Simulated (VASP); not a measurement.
**GaAs: single point with PBEsol**

The system is GaAs.

```xyz
2
Lattice="-0.0216 2.8364 2.8580 2.8364 -0.0216 2.8580 2.8148 2.8148 0.0000" Properties=species:S:1:pos:R:3 pbc="T T T"
Ga    0.0000    0.0000   -0.0058
As    1.4074    1.4074    1.4348
```

This cell differs from its parent crystal: strained cell.

```
Program             : VASP 6.6.1
Task                : single point
Functional          : PBEsol
Potentials or basis : VASP PAW PBE potentials, release 64 (Ga_d, As)
Cutoff              : 500 eV
k mesh              : 10 × 10 × 10
Occupations         : gaussian, width 0.02 eV
Spin                : no spin polarisation
```

* Pressure: -0.8 GPa
* Band gap on the k mesh: 0.25 eV

Stress tensor (GPa, compression positive):
```
-0.69  0.82  0.00
 0.82 -0.69  0.00
 0.00  0.00 -1.16
```

Levels at points of the mesh, in eV from the valence-band top:
```
           k point  band 5  band 6  band 7  band 8  band 9  band 10  band 11  band 12  band 13  band 14
(0.00, 0.00, 0.00)  -14.74  -12.70   -0.12   -0.11    0.00     0.25     3.53     3.63     3.69     7.26
(0.50, 0.00, 0.00)  -14.74  -11.01   -6.67   -1.21   -1.10     0.87     4.50     4.59     7.53    10.02
(0.50, 0.50, 0.00)  -14.73  -10.27   -6.87   -2.76   -2.59     1.29     1.61     9.88     9.95    10.60
(0.00, 0.00, 0.50)  -14.74  -10.95   -6.64   -1.24   -1.22     0.74     4.46     4.47     7.45    10.10
(0.50, 0.00, 0.50)  -14.73  -10.25   -6.83   -2.73   -2.72     1.29     1.48     9.88     9.90    10.69
```

It took 86 s on 1 thread of Intel Xeon 8259CL, on a shared host, peak memory 0.27 GiB.

Caveat: the cell differs from its parent crystal (strained cell); semilocal functionals underestimate gaps, and a narrow one can read as zero; the PAW data sets were made with another functional, which shifts forces and pressure a little. A k mesh can miss the band edges.
